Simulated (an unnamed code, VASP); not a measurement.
**One calculation of CsI, two programs**

INCAR

```
PREC = Accurate ; ENCUT = 500
EDIFF = 1E-6 ; ISMEAR = 0
SIGMA = 0.01 ; LREAL = F
LASPH = T ; NELM = 120
ALGO = Normal ; ISIF = 2
LWAVE = F ; LCHARG = F
GGA = PS ; NBANDS = 15
GGA_COMPAT = F
```

File KPOINTS:

```
Automatic mesh
0
Gamma
  6 6 6
```

File POSCAR:

```
CsI
1.0
    4.5031916819      0.0000000000      0.0000000000
    0.0000000000      4.5031916819      0.0000000000
    0.0000000000      0.0000000000      4.5031916819
Cs I
1 1
Direct
   -0.0022206472     -0.0022206472     -0.0022206472
    0.5000000000      0.5000000000      0.5000000000
```

Input for the unnamed code:

```yaml
crystal:
  lattice:
    - [4.5031916819, 0.0, 0.0]
    - [0.0, 4.5031916819, 0.0]
    - [0.0, 0.0, 4.5031916819]
  atoms:
    - { symbol: Cs, position: [-0.0022206472, -0.0022206472, -0.0022206472] }
    - { symbol: I, position: [0.5, 0.5, 0.5] }
kpoints:
  mp_grid: { grid: [6, 6, 6] }
scf:
  occupations: { method: fixed }
  convergence: { dr2_threshold: 1.0e-10 }
hamiltonian:
  xc: pbesol
  pseudopotentials: { kind: all_electron, lapw: { basis_error: 0.0005 } }
output:
  forces: true
  stress: true
  eigenstates:
    kpoints:
      - [0.0, 0.0, 0.0]
      - [0.0, 0.5, 0.5]
      - [0.5, 0.0, 0.5]
      - [0.5, 0.5, 0.0]
      - [-0.5, -0.5, -0.5]
      - [0.0, -0.5, 0.0]
      - [0.0, 0.0, -0.5]
      - [-0.5, 0.0, 0.0]
  eigenvalues: true
```

Change from the starting cell: atom 1 moved by [-0.01, -0.01, -0.01] A.

Alike in both runs: task single point; functional PBEsol; k mesh 6 × 6 × 6; no spin polarisation.

```csv
,VASP,unnamed code
version,VASP 6.6.1,unnamed code
potentials or method,"VASP PAW PBE potentials, release 64 (Cs_sv, I), cutoff 500 eV","all-electron LAPW, scalar-relativistic"
occupations,"gaussian, width 0.01 eV",fixed
```

```csv
,VASP,unnamed code,unnamed code less VASP
gap on the k mesh at the Fermi level (eV),3.84,3.85,+0.014
pressure (GPa),0.1,0.0,-0.05
rms of the force components (eV/Å),0.008,0.008,-0.0001
```

VASP's potentials were made for PBE, not for PBEsol. Atom by atom the forces differ by 0.000 eV/Å (rms over components). The unnamed code ran all-electron here, and VASP with PAW potentials.

Spin-orbit coupling is off throughout.

Run times:

- unnamed code: 20 s of wall time on 1 thread of an Arm Neoverse V1, started by `dft run input.yaml --threads 1 --pin off --max-ram 3072MiB --backend cpu --events-out ev --progress --plain --runs-dir out`.

Each run was timed once on a shared host, so it is rough. A time includes anything else that the run computed. The unnamed code was a development build.
